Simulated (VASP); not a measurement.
# Zr16N15 (a cell with a defect) in VASP: relaxation of the atoms with PBE

Aim: the relaxation of the atoms of Zr16N15 (a cell with a defect) with PBE.

All numbers are computed with VASP 6.6.1; they aren't measurements. Logs are shortened: lines on timing, memory, paths and dates and some standing lists are left out, and cuts for length are marked.

**1. The cell of the first run**

The cell holds a defect, 31 atoms: a = 7.958 Å, b = 7.958 Å, c = 7.958 Å, α = 109.47°, β = 109.47°, γ = 109.47°.

**2. Relaxation of the atoms, PBE (atoms taken out)**

INCAR

```
PREC = Accurate ; ENCUT = 520
EDIFF = 1E-6 ; ISMEAR = 0
SIGMA = 0.1 ; LREAL = Auto
LASPH = True ; NELM = 80
ALGO = Normal ; ISIF = 2
LWAVE = False ; LCHARG = False
GGA = PE ; IBRION = 2
NSW = 80 ; EDIFFG = -0.02
KPAR = 8
```

KPOINTS

```
regular mesh
0
Gamma
  4 4 4
```

POSCAR

```
Zr16N15
1.0
    4.5946517602     -4.5946517602     -4.5946517602
   -4.5946517602     -4.5946517602      4.5946517602
   -4.5946517602      4.5946517602     -4.5946517602
Zr N
16 15
Direct
    0.2500000000      0.7500000000      0.0000000000
    0.2500000000      1.0000000000      0.7500000000
    0.2500000000      0.2500000000      0.5000000000
    0.0000000000      0.7500000000      0.2500000000
    0.2500000000      0.5000000000      0.2500000000
    1.0000000000      1.0000000000      1.0000000000
    0.0000000000      0.2500000000      0.7500000000
    0.7500000000      0.7500000000      0.5000000000
    0.0000000000      0.5000000000      0.5000000000
    0.7500000000      1.0000000000      0.2500000000
    0.7500000000      0.2500000000      0.0000000000
    0.5000000000      0.7500000000      0.7500000000
    0.7500000000      0.5000000000      0.7500000000
    0.5000000000      1.0000000000      0.5000000000
    0.5000000000      0.2500000000      0.2500000000
    0.5000000000      0.5000000000      0.0000000000
    0.2500000000      0.6250000000      0.6250000000
    0.2500000000      0.0000000000      0.2500000000
    0.0000000000      0.5000000000      0.0000000000
    0.2500000000      0.2500000000      0.0000000000
    0.0000000000      0.7500000000      0.7500000000
    0.0000000000      0.0000000000      0.5000000000
    0.7500000000      0.5000000000      0.2500000000
    0.0000000000      0.2500000000      0.2500000000
    0.7500000000      0.7500000000      0.0000000000
    0.7500000000      0.0000000000      0.7500000000
    0.5000000000      0.5000000000      0.5000000000
    0.7500000000      0.2500000000      0.5000000000
    0.5000000000      0.7500000000      0.2500000000
    0.5000000000      0.0000000000      0.0000000000
    0.5000000000      0.2500000000      0.7500000000
```

Potentials or basis: VASP PAW PBE potentials, release 64 (Zr_sv, N).

Started as:

```
> cat potpaw_PBE.64/Zr_sv/POTCAR potpaw_PBE.64/N/POTCAR > POTCAR
> mpirun -np 8 vasp_std > vasp.out
```

OUTCAR:

```text
PREC = Accurate
   ENCUT = 520
   EDIFF = 1E-6
   ISMEAR = 0
   LREAL = Auto
   LASPH = True
   NELM = 80
   ISIF = 2
   GGA = PE
   IBRION = 2
   NSW = 80
   EDIFFG = -0.02

 ion  position               nearest neighbor table
   1  0.250  0.750  0.000-  18 2.30  19 2.30  21 2.30  29 2.30  30 2.30  17 2.81  14 3.25  15 3.25
                            16 3.25   2 3.25   4 3.25   5 3.25   6 3.25  10 3.25  12 3.25   9 3.25
   2  0.250  0.000  0.750-  20 2.30  21 2.30  22 2.30  30 2.30  31 2.30  17 2.81  14 3.25  15 3.25
                            16 3.25   1 3.25   3 3.25   6 3.25   7 3.25  11 3.25  12 3.25   4 3.25
   3  0.250  0.250  0.500-  18 2.30  22 2.30  24 2.30  27 2.30  31 2.30  17 2.81  14 3.25  15 3.25
                            16 3.25   2 3.25   5 3.25   7 3.25   9 3.25  12 3.25  13 3.25   6 3.25
   4  0.000  0.750  0.250-  18 2.30  19 2.30  22 2.30  23 2.30  25 2.30   8 3.25   9 3.25  10 3.25
                            14 3.25   1 3.25   2 3.25   3 3.25   5 3.25   6 3.25  13 3.25  11 3.25
   5  0.250  0.500  0.250-  19 2.30  20 2.30  24 2.30  27 2.30  29 2.30  17 2.81  14 3.25  15 3.25
                            16 3.25   1 3.25   3 3.25   4 3.25   8 3.25   9 3.25  12 3.25   7 3.25
   6  0.000  0.000  0.000-  18 2.30  20 2.30  21 2.30  24 2.30  25 2.30  26 2.30  10 3.25  11 3.25
                            15 3.25   1 3.25   2 3.25   3 3.25   4 3.25   5 3.25   7 3.25   8 3.25
   7  0.000  0.250  0.750-  19 2.30  20 2.30  22 2.30  26 2.30  28 2.30   9 3.25  11 3.25  13 3.25
                            16 3.25   1 3.25   2 3.25   3 3.25   5 3.25   6 3.25  10 3.25   8 3.25
   8  0.750  0.750  0.500-  21 2.30  22 2.30  23 2.30  26 2.30  27 2.30  29 2.30  12 3.25  13 3.25
                            14 3.25   2 3.25   4 3.25   6 3.25   7 3.25   9 3.25  10 3.25  16 3.25
   9  0.000  0.500  0.500-  17 1.62  21 2.30  23 2.30  24 2.30  28 2.30   7 3.25   8 3.25  12 3.25
[... 16 lines left out ...]
  18  0.250  0.000  0.250-   1 2.30   3 2.30   4 2.30   6 2.30  14 2.30  15 2.30
  19  0.000  0.500  0.000-   1 2.30   4 2.30   5 2.30   7 2.30  11 2.30  13 2.30
  20  0.250  0.250  0.000-   2 2.30   5 2.30   6 2.30   7 2.30  15 2.30  16 2.30
  21  0.000  0.750  0.750-   1 2.30   2 2.30   6 2.30   8 2.30   9 2.30  13 2.30
  22  0.000  0.000  0.500-   2 2.30   3 2.30   4 2.30   7 2.30   8 2.30  10 2.30
  23  0.750  0.500  0.250-   4 2.30   8 2.30   9 2.30  11 2.30  15 2.30  16 2.30
  24  0.000  0.250  0.250-   3 2.30   5 2.30   6 2.30   9 2.30  10 2.30  11 2.30
  25  0.750  0.750  0.000-   4 2.30   6 2.30  10 2.30  12 2.30  13 2.30  16 2.30
  26  0.750  0.000  0.750-   6 2.30   7 2.30   8 2.30  11 2.30  12 2.30  14 2.30
  27  0.500  0.500  0.500-   3 2.30   5 2.30   8 2.30  12 2.30  13 2.30  15 2.30
  28  0.750  0.250  0.500-   7 2.30   9 2.30  10 2.30  13 2.30  14 2.30  15 2.30
  29  0.500  0.750  0.250-   1 2.30   5 2.30   8 2.30  10 2.30  14 2.30  16 2.30
  30  0.500  0.000  0.000-   1 2.30   2 2.30  10 2.30  11 2.30  12 2.30  15 2.30
  31  0.500  0.250  0.750-   2 2.30   3 2.30  11 2.30  13 2.30  14 2.30  16 2.30

  LATTYP: Found a body centered cubic cell.
 ALAT       =     9.1893035204

  Lattice vectors:

 A1 = (   4.5946517602,  -4.5946517602,  -4.5946517602)
 A2 = (  -4.5946517602,  -4.5946517602,   4.5946517602)
 A3 = (  -4.5946517602,   4.5946517602,  -4.5946517602)

Analysis of symmetry for initial positions (statically):
=====================================================================
 Subroutine PRICEL returns:
 Original cell was already a primitive cell.

 Routine SETGRP: Setting up the symmetry group for a
 body centered cubic supercell.

 Subroutine GETGRP returns: Found  8 space group operations
 (whereof  4 operations were pure point group operations)
 out of a pool of 48 trial point group operations.

The static configuration has the point symmetry C_2v.
 The point group associated with its full space group is D_2h.

Analysis of symmetry for dynamics (positions and initial velocities):
=====================================================================
 Subroutine PRICEL returns:
 Original cell was already a primitive cell.

 Routine SETGRP: Setting up the symmetry group for a
 body centered cubic supercell.

 Subroutine GETGRP returns: Found  8 space group operations
 (whereof  4 operations were pure point group operations)
 out of a pool of 48 trial point group operations.

The dynamic configuration has the point symmetry C_2v.
 The point group associated with its full space group is D_2h.

 Subroutine INISYM returns: Found  8 space group operations
 (whereof  4 operations are pure point group operations),
 and found     1 'primitive' translations

----------------------------------------------------------------------------------------

                                     Primitive cell

  volume of cell :     387.9876

  direct lattice vectors                    reciprocal lattice vectors
     4.594651760 -4.594651760 -4.594651760     0.000000000 -0.108822175 -0.108822175
    -4.594651760 -4.594651760  4.594651760    -0.108822175 -0.108822175  0.000000000
    -4.594651760  4.594651760 -4.594651760    -0.108822175  0.000000000 -0.108822175

  length of vectors
     7.958170292  7.958170292  7.958170292     0.153897796  0.153897796  0.153897796

  position of ions in fractional coordinates (direct lattice)
[... 86 lines left out ...]

 Subroutine IBZKPT returns following result:
 ===========================================

 Found     18 irreducible k-points:

 Following reciprocal coordinates:
            Coordinates               Weight
  0.000000  0.000000  0.000000      1.000000
  0.250000  0.000000  0.000000      2.000000
  0.000000  0.250000  0.000000      8.000000
  0.000000  0.250000 -0.250000      2.000000
  0.500000  0.000000  0.000000      1.000000
  0.000000  0.500000  0.000000      4.000000
[... 10 lines left out ...]
  0.500000  0.250000 -0.250000      2.000000
  0.500000  0.500000  0.500000      1.000000
   k-points           NKPTS =     18   k-points in BZ     NKDIM =     18   number of bands    NBANDS=    160
   number of dos      NEDOS =    301   number of ions     NIONS =     31
   total plane-waves  NPLWV = 216000
   dimension x,y,z NGX =    60 NGY =   60 NGZ =   60
   dimension x,y,z NGXF=   120 NGYF=  120 NGZF=  120
   ions per type =              16  15
   NGX,Y,Z   is equivalent  to a cutoff of  12.53, 12.53, 12.53 a.u.
   NGXF,Y,Z  is equivalent  to a cutoff of  25.07, 25.07, 25.07 a.u.
 SYSTEM =  unknown system
   PREC   = accura    normal or accurate (medium, high low for compatibility)
   ISTART =      0    job   : 0-new  1-cont  2-samecut
   ICHARG =      2    charge: 1-file 2-atom 10-const
   ISPIN  =      1    spin polarized calculation?
   LNONCOLLINEAR =      F non collinear calculations
   LSORBIT =      F    spin-orbit coupling
   LASPH  =      T    aspherical Exc in radial PAW
   ENCUT  =  520.0 eV  38.22 Ry    6.18 a.u.  14.80 14.80 14.80*2*pi/ulx,y,z
   NELM   =     80;   NELMIN=  2; NELMDL= -5     # of ELM steps
   EDIFF  = 0.1E-05   stopping-criterion for ELM
   LREAL  =      T    real-space projection
   EDIFFG = -.2E-01   stopping-criterion for IOM
   NSW    =     80    number of steps for IOM
   IBRION =      2    ionic relax: 0-MD 1-quasi-New 2-CG
   NFREE  =      1    steps in history (QN), initial steepest desc. (CG)
   ISIF   =      2    stress and relaxation
   ISYM   =      2    0-nonsym 1-usesym 2-fastsym
   POTIM  = 0.5000    time-step for ionic-motion
   TEBEG  =    0.0;   TEEND  =   0.0 temperature during run
   PSTRESS=    0.0 pullay stress
   NELECT =     267.0000    total number of electrons
   NUPDOWN=      -1.0000    fix difference up-down
   EMIN   =  10.00;   EMAX   =-10.00  energy-range for DOS
   EFERMI =   0.00;   METHOD = LEGACY
   ISMEAR =     0;   SIGMA  =   0.10  broadening in eV -4-tet -1-fermi 0-gaus
   EFERMI_NEDOS =   21; number of points for ismear=-14 and -15
   IALGO  =     38    algorithm
   IMIX   =      4    mixing-type and parameters
     AMIX     =   0.40;   BMIX     =  1.00
     AMIX_MAG =   1.60;   BMIX_MAG =  1.00
  volume/ion in A,a.u.               =      12.52        84.46
  Fermi-wavevector in a.u.,A,eV,Ry     =   1.445349  2.731313 28.423020  2.089033
  Thomas-Fermi vector in A             =   2.563541
   LORBIT       =      0    0 simple, 1 ext, 2 COOP (PROOUT), +10 PAW based schemes
   GGA     = PE    functional components
   LHFCALC =     F    Hartree Fock is set to
   AEXX    =    0.0000 exact exchange contribution
   IVDW    =     0    specifies the selected vdW correction
   LEPSILON=     F    determine dielectric tensor
   LRPA    =     F    only Hartree local field effects (RPA)
 conjugate gradient relaxation of ions
 non-spin polarized calculation
 Gauss-broadening in eV      SIGMA  =   0.10
  energy-cutoff  :      520.00
  volume of cell :      387.99
 maximum number of plane-waves:     10476
   NGX = 29   NGY = 29   NGZ = 29

--------------------------------------- Ionic step        1  -------------------------------------------

 number of electron     267.0000012 magnetization

 Free energy of the ion-electron system (eV)
  ---------------------------------------------------
  ext. energy  EPLUGINS =         0.00000000
  ---------------------------------------------------
  free energy    TOTEN  =      -305.96530440 eV

  energy without entropy =     -305.90247679  energy(sigma->0) =     -305.93389060

------------------------ aborting loop because EDIFF is reached ----------------------------------------

  FORCE on cell =-STRESS in cart. coord.  units (eV):
  Direction    XX          YY          ZZ          XY          YZ          ZX
  --------------------------------------------------------------------------------------
  -------------------------------------------------------------------------------------
  Total        1.9617244     34.0969562     34.0969562      0.0000000     26.8188274      0.0000000
  in kB        8.1008534    140.8018628    140.8018628      0.0000000    110.7471539      0.0000000
  external PRESSURE =      96.5681930 kB  Pullay stress =       0.0000000 kB
[... 176 lines left out ...]
  FREE ENERGIE OF THE ION-ELECTRON SYSTEM (eV)
  ---------------------------------------------------
  free  energy   TOTEN  =      -310.1753841777 eV

  energy  without entropy=     -310.1068516485  energy(sigma->0) =     -310.14111791

[... ionic steps 4 to 14 ...]

--------------------------------------- Ionic step       15  -------------------------------------------

 number of electron     267.0000008 magnetization

------------------------ aborting loop because EDIFF is reached ----------------------------------------
[... 125 lines left out ...]
--------------------------------------- Ionic step       17  -------------------------------------------

 number of electron     267.0000008 magnetization

 Free energy of the ion-electron system (eV)
  ---------------------------------------------------
  ext. energy  EPLUGINS =         0.00000000
  ---------------------------------------------------
  free energy    TOTEN  =      -310.66518868 eV

  energy without entropy =     -310.59815435  energy(sigma->0) =     -310.63167151

 E-fermi :  11.4916     XC(G=0): -12.3601

 val. band max:       11.4797628082   @ k =   0.5000   0.5000   0.5000
 cond. band min:      11.4986854140   @ k =   0.0000   0.2500   0.2500
 fundamental gap:      0.0189226057
 Fermi energy:        11.4915749534

 k-point     1 :       0.0000    0.0000    0.0000
  band No.  band energies     occupation
      1     -37.9702      2.00000
      2     -37.8800      2.00000
      3     -37.8795      2.00000
      4     -37.8763      2.00000
      5     -37.8675      2.00000
      6     -37.8638      2.00000
[... 2653 lines left out ...]
    144      13.4056      0.00000
    145      13.4536      0.00000
 [bands above 145 left out]

------------------------ aborting loop because EDIFF is reached ----------------------------------------

  FORCE on cell =-STRESS in cart. coord.  units (eV):
  Direction    XX          YY          ZZ          XY          YZ          ZX
  --------------------------------------------------------------------------------------
  -------------------------------------------------------------------------------------
  Total       -2.4709349     18.2266521     18.2266521     -0.0000000      6.2799126      0.0000000
  in kB      -10.2036157     75.2661484     75.2661484     -0.0000000     25.9326196      0.0000000
  external PRESSURE =      46.7762271 kB  Pullay stress =       0.0000000 kB
[... 46 lines left out ...]
  FREE ENERGIE OF THE ION-ELECTRON SYSTEM (eV)
  ---------------------------------------------------
  free  energy   TOTEN  =      -310.6651886772 eV

  energy  without entropy=     -310.5981543498  energy(sigma->0) =     -310.63167151

 reached required accuracy - stopping structural energy minimisation
```

Run time: 67 min. Hardware: 8 MPI ranks of Intel Xeon 6975P-C (Granite Rapids), shared host; peak memory 1 GiB.

Results:

```yaml
Free_energy: -310.6652 eV
Energy_gained_by_relaxing: 151.6 meV/atom
Ionic_steps: 17
Pressure_after_relaxing: 4.7 GPa
Largest_force_after_relaxing: 0.019 eV/Å
Band_gap_on_the_k_mesh: zero (an odd number of electrons rules out a gap without spin polarisation)
```

Forces in eV/Å, atoms in the order of the input:
```
Zr   0.005 -0.004  0.004
Zr   0.005  0.004 -0.004
Zr  -0.005 -0.004  0.004
Zr   0.000 -0.005 -0.003
Zr  -0.005  0.004 -0.004
Zr   0.000  0.008  0.008
Zr   0.000 -0.003 -0.005
Zr   0.000 -0.002  0.002
Zr   0.000 -0.013 -0.013
Zr   0.000  0.002 -0.002
Zr   0.000 -0.002  0.002
Zr   0.000  0.013  0.013
Zr   0.000  0.002 -0.002
Zr   0.000  0.003  0.005
Zr   0.000 -0.008 -0.008
Zr   0.000  0.005  0.003
N    0.000  0.000  0.000
N    0.000 -0.004  0.004
N    0.000  0.004  0.004
N    0.000  0.004 -0.004
N   -0.004  0.003  0.003
N    0.000  0.004  0.004
N    0.000 -0.009 -0.001
N    0.004  0.003  0.003
N    0.000  0.009  0.001
N    0.000  0.001  0.009
N    0.004 -0.003 -0.003
N    0.000 -0.001 -0.009
N    0.000 -0.004 -0.004
N   -0.004 -0.003 -0.003
N    0.000 -0.004 -0.004
```

The path:
```tsv
step	energy change (eV)	largest force (eV/Å)	pressure (GPa)
1	0.0000	16.9452	9.66
2	5.5596	17.4162	12.46
3	-4.2101	1.3633	5.34
4	-4.2192	1.3146	5.37
5	-4.2201	1.2890	5.39
6	-4.5846	0.3671	5.23
7	-4.6126	0.4428	5.30
8	-4.6585	0.2952	5.04
9	-4.6662	0.5507	4.91
10	-4.6915	0.1204	4.76
11	-4.6915	0.1169	4.76
12	-4.6977	0.0533	4.69
13	-4.6985	0.0466	4.66
14	-4.6996	0.0307	4.68
15	-4.6997	0.0518	4.68
16	-4.6998	0.0483	4.68
17	-4.6999	0.0190	4.68
```

Final structure:
```xyz
31
Lattice="4.5947 -4.5947 -4.5947 -4.5947 -4.5947 4.5947 -4.5947 4.5947 -4.5947" Properties=species:S:1:pos:R:3 pbc="T T T"
Zr   -6.8172   -0.0270   -2.2704
Zr   -6.8172   -2.2704   -0.0270
Zr   -2.3721   -0.0270   -2.2704
Zr    0.0000   -6.9130   -2.2536
Zr   -2.3721   -2.2704   -0.0270
Zr    0.0000   -0.0579   -0.0579
Zr    0.0000   -2.2536   -6.9130
Zr   -2.2973   -4.6125   -2.2795
Zr    0.0000   -4.3701   -4.3701
Zr   -2.2973   -6.8741   -0.0179
Zr   -2.2973   -0.0179   -6.8741
Zr   -4.5947   -2.5219   -2.5219
Zr   -2.2973   -2.2795   -4.6125
Zr    0.0000   -0.0438   -4.5737
Zr    0.0000   -2.2394   -2.2394
Zr    0.0000   -4.5737   -0.0438
N    -4.5947   -1.1487   -1.1487
N    -4.5947   -4.5892    2.2919
N    -2.2973   -2.2972   -6.8918
N    -4.5947    2.2919   -4.5892
N    -2.3143   -4.5691   -4.5691
N    -2.2973   -6.8918   -2.2972
N     0.0000   -4.5679   -2.2023
N     2.3143   -4.5691   -4.5691
N     0.0000   -6.9187   -0.0950
N     0.0000   -0.0950   -6.9187
N    -2.2804   -2.3229   -2.3229
N     0.0000   -2.2023   -4.5679
N    -2.2973   -4.5948   -0.0001
N     2.2804   -2.3229   -2.3229
N    -2.2973   -0.0001   -4.5948
```

Caveat: the cell differs from its parent crystal (atoms taken out); an odd number of electrons without spin polarisation forces a metal; a magnetic or distorted state may lie lower.
